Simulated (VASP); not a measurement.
# BN in VASP: a series of runs

The runs below take BN through single point, with PBE+D3(BJ).

All numbers are computed with VASP 6.6.1; they aren't measurements. Logs are shortened: lines on timing, memory, paths and dates and some standing lists are left out, and cuts for length are marked.

### 1 The cell of the first run

The cell holds a slab with vacuum, 2 atoms: a = 2.514 Å, b = 2.514 Å, c = 28.000 Å, α = 90.00°, β = 90.00°, γ = 120.00°.

### 2 Single point, PBE+D3(BJ)

Input file INCAR:

```
SYSTEM = BN
  PREC = Accurate
  ENCUT = 520
  EDIFF = 1E-6
  ISMEAR = 0
  SIGMA = 0.02
  LREAL = .FALSE.
  LASPH = .TRUE.
  NELM = 120
  ALGO = Normal
  ISIF = 2
  LWAVE = .FALSE.
  LCHARG = .FALSE.
  LDIPOL = .TRUE.
  IDIPOL = 3
  DIPOL = 0.5 0.5 0.500
  GGA = PE
  IVDW = 12
  NBANDS = 11
  GGA_COMPAT = .FALSE.
  NELMDL = -8
```

Input file KPOINTS:

```
regular mesh
0
G
  12 12 1
  0 0 0
```

Input file POSCAR:

```
BN
1.0
    2.5140000000      0.0000000000      0.0000000000
   -1.2570000000      2.1771878651      0.0000000000
    0.0000000000      0.0000000000     28.0000000000
B N
1 1
Direct
    0.3333333333      0.6666666667      0.5178571429
    0.6666666667      0.3333333333      0.4821428571
```

Potentials or basis: VASP PAW PBE potentials, release 64 (B, N).

Command:

```
$ cat potpaw_PBE.64/B/POTCAR potpaw_PBE.64/N/POTCAR > POTCAR
$ mpirun -np 1 vasp_std > vasp.out
```

OUTCAR:

```text
SYSTEM = BN
   PREC = Accurate
   ENCUT = 520
   EDIFF = 1E-6
   ISMEAR = 0
   LREAL = .FALSE.
   LASPH = .TRUE.
   NELM = 120
   ISIF = 2
   GGA = PE
   IVDW = 12
   NELMDL = -8
 IVDW          = 12

 ion  position               nearest neighbor table
   1  0.333  0.667  0.518-   2 1.76   2 1.76   2 1.76
   2  0.667  0.333  0.482-   1 1.76   1 1.76   1 1.76

  LATTYP: Found a hexagonal cell.
 ALAT       =     2.5140000000
 C/A-ratio  =    11.1376292761

  Lattice vectors:

 A1 = (   2.5140000000,   0.0000000000,   0.0000000000)
 A2 = (  -1.2570000000,   2.1771878651,   0.0000000000)
 A3 = (   0.0000000000,   0.0000000000,  28.0000000000)

Analysis of symmetry for initial positions (statically):
=====================================================================
 Subroutine PRICEL returns:
 Original cell was already a primitive cell.

 Routine SETGRP: Setting up the symmetry group for a
 hexagonal supercell.

 Subroutine GETGRP returns: Found  6 space group operations
 (whereof  6 operations were pure point group operations)
 out of a pool of 24 trial point group operations.

The static configuration has the point symmetry C_3v.

Analysis of symmetry for dynamics (positions and initial velocities):
=====================================================================
 Subroutine PRICEL returns:
 Original cell was already a primitive cell.

 Routine SETGRP: Setting up the symmetry group for a
 hexagonal supercell.

 Subroutine GETGRP returns: Found  6 space group operations
 (whereof  6 operations were pure point group operations)
 out of a pool of 24 trial point group operations.

The dynamic configuration has the point symmetry C_3v.

 Subroutine INISYM returns: Found  6 space group operations
 (whereof  6 operations are pure point group operations),
 and found     1 'primitive' translations

----------------------------------------------------------------------------------------

                                     Primitive cell

  volume of cell :     153.2566

  direct lattice vectors                    reciprocal lattice vectors
     2.514000000  0.000000000  0.000000000     0.397772474  0.229654045  0.000000000
    -1.257000000  2.177187865  0.000000000     0.000000000  0.459308090  0.000000000
     0.000000000  0.000000000 28.000000000     0.000000000  0.000000000  0.035714286

  length of vectors
     2.514000000  2.514000000 28.000000000     0.459308090  0.459308090  0.035714286

  position of ions in fractional coordinates (direct lattice)
     0.333333333  0.666666667  0.517857143
     0.666666667  0.333333333  0.482142857

  ion indices of the primitive-cell ions
   primitive index   ion index
                 1           1
                 2           2

----------------------------------------------------------------------------------------

 KPOINTS: regular mesh

Automatic generation of k-mesh.
 Grid dimensions read from file:
 generate k-points for:   12   12    1

 Generating k-lattice:

  Cartesian coordinates                     Fractional coordinates (reciprocal lattice)
     0.033147706  0.019137837  0.000000000     0.083333333  0.000000000  0.000000000
     0.000000000  0.038275674  0.000000000     0.000000000  0.083333333  0.000000000
     0.000000000  0.000000000  0.035714286     0.000000000  0.000000000  1.000000000

  Length of vectors
     0.038275674  0.038275674  0.035714286

  Shift w.r.t. Gamma in fractional coordinates (k-lattice)
     0.000000000  0.000000000  0.000000000

 Subroutine IBZKPT returns following result:
 ===========================================

 Found     19 irreducible k-points:

 Following reciprocal coordinates:
            Coordinates               Weight
  0.000000  0.000000  0.000000      1.000000
  0.083333  0.000000  0.000000      6.000000
  0.166667 -0.000000  0.000000      6.000000
  0.250000  0.000000  0.000000      6.000000
  0.333333  0.000000  0.000000      6.000000
  0.416667  0.000000  0.000000      6.000000
[... 11 lines left out ...]
  0.333333  0.250000  0.000000     12.000000
  0.333333  0.333333  0.000000      2.000000
   k-points           NKPTS =     19   k-points in BZ     NKDIM =     19   number of bands    NBANDS=     11
   number of dos      NEDOS =    301   number of ions     NIONS =      2
   total plane-waves  NPLWV =  84000
   dimension x,y,z NGX =    20 NGY =   20 NGZ =  210
   dimension x,y,z NGXF=    40 NGYF=   40 NGZF=  420
   ions per type =               1   1
   NGX,Y,Z   is equivalent  to a cutoff of  13.23, 13.23, 12.47 a.u.
   NGXF,Y,Z  is equivalent  to a cutoff of  26.45, 26.45, 24.94 a.u.
 SYSTEM =  BN
   PREC   = accura    normal or accurate (medium, high low for compatibility)
   ISTART =      0    job   : 0-new  1-cont  2-samecut
   ICHARG =      2    charge: 1-file 2-atom 10-const
   ISPIN  =      1    spin polarized calculation?
   LNONCOLLINEAR =      F non collinear calculations
   LSORBIT =      F    spin-orbit coupling
   LASPH  =      T    aspherical Exc in radial PAW
   ENCUT  =  520.0 eV  38.22 Ry    6.18 a.u.   4.67  4.67 52.06*2*pi/ulx,y,z
   NELM   =    120;   NELMIN=  2; NELMDL= -8     # of ELM steps
   EDIFF  = 0.1E-05   stopping-criterion for ELM
   LREAL  =      F    real-space projection
   EDIFFG = 0.1E-04   stopping-criterion for IOM
   NSW    =      0    number of steps for IOM
   IBRION =     -1    ionic relax: 0-MD 1-quasi-New 2-CG
   NFREE  =      0    steps in history (QN), initial steepest desc. (CG)
   ISIF   =      2    stress and relaxation
   ISYM   =      2    0-nonsym 1-usesym 2-fastsym
   POTIM  = 0.5000    time-step for ionic-motion
   TEBEG  =    0.0;   TEEND  =   0.0 temperature during run
   PSTRESS=    0.0 pullay stress
   NELECT =       8.0000    total number of electrons
   NUPDOWN=      -1.0000    fix difference up-down
   EMIN   =  10.00;   EMAX   =-10.00  energy-range for DOS
   EFERMI =   0.00;   METHOD = LEGACY
   ISMEAR =     0;   SIGMA  =   0.02  broadening in eV -4-tet -1-fermi 0-gaus
   EFERMI_NEDOS =   21; number of points for ismear=-14 and -15
   IALGO  =     38    algorithm
   IMIX   =      4    mixing-type and parameters
     AMIX     =   0.40;   BMIX     =  1.00
     AMIX_MAG =   1.60;   BMIX_MAG =  1.00
  volume/ion in A,a.u.               =      76.63       517.11
  Fermi-wavevector in a.u.,A,eV,Ry     =   0.611831  1.156194  5.093173  0.374338
  Thomas-Fermi vector in A             =   1.667899
   LORBIT       =      0    0 simple, 1 ext, 2 COOP (PROOUT), +10 PAW based schemes
   GGA     = PE    functional components
   LHFCALC =     F    Hartree Fock is set to
   AEXX    =    0.0000 exact exchange contribution
   IVDW    =    12    specifies the selected vdW correction
   LEPSILON=     F    determine dielectric tensor
   LRPA    =     F    only Hartree local field effects (RPA)
 non-spin polarized calculation
 Gauss-broadening in eV      SIGMA  =   0.02
  energy-cutoff  :      520.00
  volume of cell :      153.26
 maximum number of plane-waves:      4173
 NGX is ok and might be reduce to    20
   NGX =  9   NGY =  9   NGZ =105

 dipolmoment           0.000000      0.000000      0.000001 electrons x Angstroem

 number of electron       8.0000000 magnetization

 dipolmoment           0.000000      0.000000     -0.075678 electrons x Angstroem

 Free energy of the ion-electron system (eV)
  ---------------------------------------------------
  ext. energy  EPLUGINS =         0.00000000
  ---------------------------------------------------
  free energy    TOTEN  =       -11.37750846 eV

  energy without entropy =      -11.37673243  energy(sigma->0) =      -11.37712045

 E-fermi :  -4.8656     XC(G=0):  -1.8218

 val. band max:       -4.8880573541   @ k =   0.1667   0.0833   0.0000
 cond. band min:      -4.8531503861   @ k =   0.2500   0.0000   0.0000
 fundamental gap:      0.0349069680
 Fermi energy:        -4.8655944099

 k-point     1 :       0.0000    0.0000    0.0000
  band No.  band energies     occupation
      1     -21.7974      2.00000
      2     -11.7003      2.00000
      3      -5.8618      2.00000
      4      -3.5469      0.00000
      5      -3.5469      0.00000
      6      -0.5885      0.00000
      7       0.2021      0.00000
      8       1.0703      0.00000
      9       2.0123      0.00000
     10       2.3365      0.00000
     11       2.7319      0.00000

 k-point     2 :       0.0833    0.0000    0.0000
  band No.  band energies     occupation
      1     -21.6459      2.00000
      2     -11.5404      2.00000
      3      -5.7353      2.00000
      4      -4.2188      0.00000
      5      -3.7493      0.00000
      6      -0.3757      0.00000
      7       0.4210      0.00000
      8       1.2876      0.00000
      9       2.2256      0.00000
     10       2.5425      0.00000
     11       2.9476      0.00000

 k-point     3 :       0.1667   -0.0000    0.0000
  band No.  band energies     occupation
      1     -21.1993      2.00000
      2     -11.0714      2.00000
      3      -5.8922      2.00000
      4      -5.3379      2.00000
      5      -4.2530      0.00000
      6       0.2587      0.00000
      7       1.0768      0.00000
      8       1.9369      0.00000
      9       2.7283      0.00000
     10       3.0719      0.00000
     11       3.3169      0.00000

 k-point     4 :       0.2500    0.0000    0.0000
  band No.  band energies     occupation
      1     -20.4858      2.00000
      2     -10.3500      2.00000
      3      -7.8616      2.00000
      4      -4.8532      0.37890
      5      -4.8466      0.17884
      6       1.2838      0.00000
      7       1.8912      0.00000
      8       2.1734      0.00000
      9       3.0149      0.00000
     10       4.0126      0.00000
     11       4.2257      0.00000

 k-point     5 :       0.3333    0.0000    0.0000
  band No.  band energies     occupation
      1     -19.5781      2.00000
      2     -10.2214      2.00000
      3      -9.0080      2.00000
      4      -5.3804      2.00000
      5      -4.4056      0.00000
      6       0.6741      0.00000
      7       2.7697      0.00000
      8       3.6914      0.00000
      9       4.3170      0.00000
     10       4.4830      0.00000
     11       5.2382      0.00000
[... 141 lines left out ...]
 k-point    16 :       0.4167    0.1667    0.0000
  band No.  band energies     occupation
      1     -17.9669      2.00000
      2     -11.8977      2.00000
      3      -7.9698      2.00000
      4      -7.1729      2.00000
      5      -4.1855      0.00000
      6      -0.1781      0.00000
      7       2.9378      0.00000
      8       5.4851      0.00000
      9       7.2083      0.00000
     10       7.8347      0.00000
     11       8.6597      0.00000

 k-point    17 :       0.2500    0.2500    0.0000
  band No.  band energies     occupation
      1     -18.4041      2.00000
      2     -10.7714      2.00000
      3      -8.5678      2.00000
      4      -7.6687      2.00000
      5      -3.9336      0.00000
      6       0.4603      0.00000
      7       2.3046      0.00000
      8       5.0773      0.00000
      9       6.0589      0.00000
     10       6.3484      0.00000
     11       6.9655      0.00000

 k-point    18 :       0.3333    0.2500    0.0000
  band No.  band energies     occupation
      1     -17.8125      2.00000
      2     -11.2868      2.00000
      3      -9.2352      2.00000
      4      -7.1076      2.00000
      5      -3.8372      0.00000
      6      -0.3509      0.00000
      7       2.3950      0.00000
      8       6.0548      0.00000
      9       7.2538      0.00000
     10       8.2824      0.00000
     11       8.9681      0.00000

 k-point    19 :       0.3333    0.3333    0.0000
  band No.  band energies     occupation
      1     -17.5914      2.00000
      2     -10.9012      2.00000
      3     -10.1675      2.00000
      4      -6.8789      2.00000
      5      -3.6486      0.00000
      6      -0.7591      0.00000
      7       2.3321      0.00000
      8       6.2948      0.00000
      9       8.7295      0.00000
     10       9.3106      0.00000
     11       9.7634      0.00000

------------------------ aborting loop because EDIFF is reached ----------------------------------------

 vacuum level on the upper side and lower side of the slab       (xc-potential included)        -1.236         1.218

 Edisp (eV)   -0.15105

 E8    (eV) :    -0.0483

  FORCE on cell =-STRESS in cart. coord.  units (eV):
  Direction    XX          YY          ZZ          XY          YZ          ZX
  --------------------------------------------------------------------------------------
  -------------------------------------------------------------------------------------
  Total      -2.16304    -2.16304    -7.92973     0.00000     0.00000     0.00000
  in kB     -22.61293   -22.61293   -82.89912     0.00000     0.00000     0.00000
  external pressure =      -42.71 kB  Pullay stress =        0.00 kB

 VOLUME and BASIS-vectors are now :
 -----------------------------------------------------------------------------
  energy-cutoff  :      520.00
  volume of cell :      153.26
      direct lattice vectors                 reciprocal lattice vectors
     2.514000000  0.000000000  0.000000000     0.397772474  0.229654045  0.000000000
    -1.257000000  2.177187865  0.000000000     0.000000000  0.459308090  0.000000000
     0.000000000  0.000000000 28.000000000     0.000000000  0.000000000  0.035714286

 POSITION                                       TOTAL-FORCE (eV/Angst)
 -----------------------------------------------------------------------------------
     -0.00000      1.45146     14.50000         0.000000      0.000000     -7.916480
      1.25700      0.72573     13.50000        -0.000000     -0.000000      7.916480
 -----------------------------------------------------------------------------------
    total drift:                               -0.000000      0.000000      0.000033

  FREE ENERGIE OF THE ION-ELECTRON SYSTEM (eV)
  ---------------------------------------------------
  free  energy   TOTEN  =       -11.5285596034 eV

  energy  without entropy=      -11.5277835701  energy(sigma->0) =      -11.52817159

 vacuum level on the upper side and lower side of the slab        -0.108         2.394
```

Wall time 36 s (1 thread of Intel Xeon 6975P-C (Granite Rapids), shared host); peak memory 0.27 GiB.

Results:

```yaml
Free_energy: -11.5286 eV
Largest_force: 7.916 eV/Å
Band_gap_on_the_k_mesh: zero (band 4 reaches -3.55 eV, above the bottom of band 5 at -4.89 eV)
Dispersion_energy_per_atom: -0.076 eV
```

Forces in eV/Å, atoms in the order of the input:
```
B    0.000  0.000 -7.916
N    0.000  0.000  7.916
```

(Continued in part 2 of 2.)
